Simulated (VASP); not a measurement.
Wanted: the native input for a VASP 6.6.1 run.

```yaml
Task: single point
Functional: PBE
Potentials_or_basis: VASP PAW PBE potentials, release 64 (Al, Pt)
Cutoff: 520 eV
k_mesh: 6 × 4 × 4
Occupations: gaussian, width 0.2 eV
Spin: no spin polarisation
Dipole_correction: no
Further_INCAR_settings: ALGO = Fast; EDIFF = 1e-06; NBANDS = 33
```

The structure of Al4Pt lies in POSCAR:

```
Al4Pt
1.0
   -2.1102388365      3.6527552742     -0.0008370621
    0.0037261668      0.0041161493      5.0512334939
    6.8971076533      3.9830642067     -0.0054213430
Al Pt
8 2
Direct
    0.4999862924      0.1572663115      0.2365099684
    1.0000455123      0.3354399878      0.6168331868
    0.5000175831      0.6646023611      0.1167990082
    0.9999522784      0.8426762881      0.7364852558
    0.9999958254     -0.0580176929      0.3885336171
    0.4999813989      0.0580449962      0.8884520593
   -0.0000192065      0.3592725557     -0.0298874246
    0.5000448291      0.6407111515      0.4700419679
    1.0000141444      0.4465877278      0.2881100989
    0.4999813424      0.5534163135      0.7881222624
```

These files were run (other wordings do the same):

INCAR

```
PREC = Accurate
ENCUT = 520
EDIFF = 1E-6
ISMEAR = 0
SIGMA = 0.2
LREAL = False
LASPH = True
NELM = 60
ALGO = Fast
ISIF = 2
LWAVE = False
LCHARG = False
GGA = PE
NBANDS = 33
```

KPOINTS

```
regular mesh
0
Gamma
  6 4 4
```

Potentials or basis: VASP PAW PBE potentials, release 64 (Al, Pt).

Command:

```sh
$ cat potpaw_PBE.64/Al/POTCAR potpaw_PBE.64/Pt/POTCAR > POTCAR
$ mpirun -np 1 vasp_std > vasp.out
```

It gave:

```
Pressure               : -0.1 GPa
Largest force          : 0.014 eV/Å
Band gap on the k mesh : zero (bands 22 and 23 overlap by 1.06 eV)
```

Caveat: spin-orbit coupling is left out, which moves the levels of the heavy elements.

It took 5 min on 1 thread of Intel(R) Xeon(R) Platinum 8375C CPU @ 2.90GHz (Ice Lake) (shared host), peak memory 0.41 GiB.
